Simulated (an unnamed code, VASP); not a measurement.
## One calculation of Tl, two programs

```
Tl
1.0
     3.40140    0.00000    0.00000
    -1.70070    2.94570    0.00000
     0.00000    0.00000    5.44300
Tl
2
Direct
  0.33333 0.66667 0.25000
  0.66667 0.33333 0.75000
```

Alike in both runs: task single point; functional LDA; k mesh 11 × 11 × 6; occupations methfessel-paxton of order 1, width 1 eV; no spin polarisation.

|  | VASP | unnamed code |
| --- | --- | --- |
| version | VASP 6.6.1 | unnamed code |
| potentials or method | VASP PAW LDA potentials, release 64 (Tl_d), cutoff 520 eV | plane waves (420 eV) with PAW, scalar-relativistic |
| valence electrons in the cell | 26 | 26 |

|  | VASP | unnamed code | unnamed code less VASP |
| --- | --- | --- | --- |
| pressure (GPa) | 0.0 | -0.1 | -0.10 |
| traceless stress, the component that is largest in VASP (GPa) | -0.10 | -0.12 | -0.023 |

LDA's correlation is that of Perdew and Zunger in VASP and of Perdew and Wang (1992) in the unnamed code.

Neither program's run includes spin-orbit coupling.

Run times:

|  | VASP | unnamed code |
| --- | --- | --- |
| wall time | not given | 1.4 s |
| run on | 1 core | 2 threads |
| processor | AMD EPYC 9R45 (Zen 5) | Arm Neoverse V1 |
| launch command | `mpirun -np 1 vasp_std > vasp.out` | `dft run input.yaml --threads 2 --pin off --max-ram 5120MiB --backend cpu --events-out ev --progress --plain --runs-dir out` |

Each time is that of a single run on a shared host, so it is rough. A run may also have computed things that aren't shown. The unnamed code was a development build. These times show the scale of the cost.
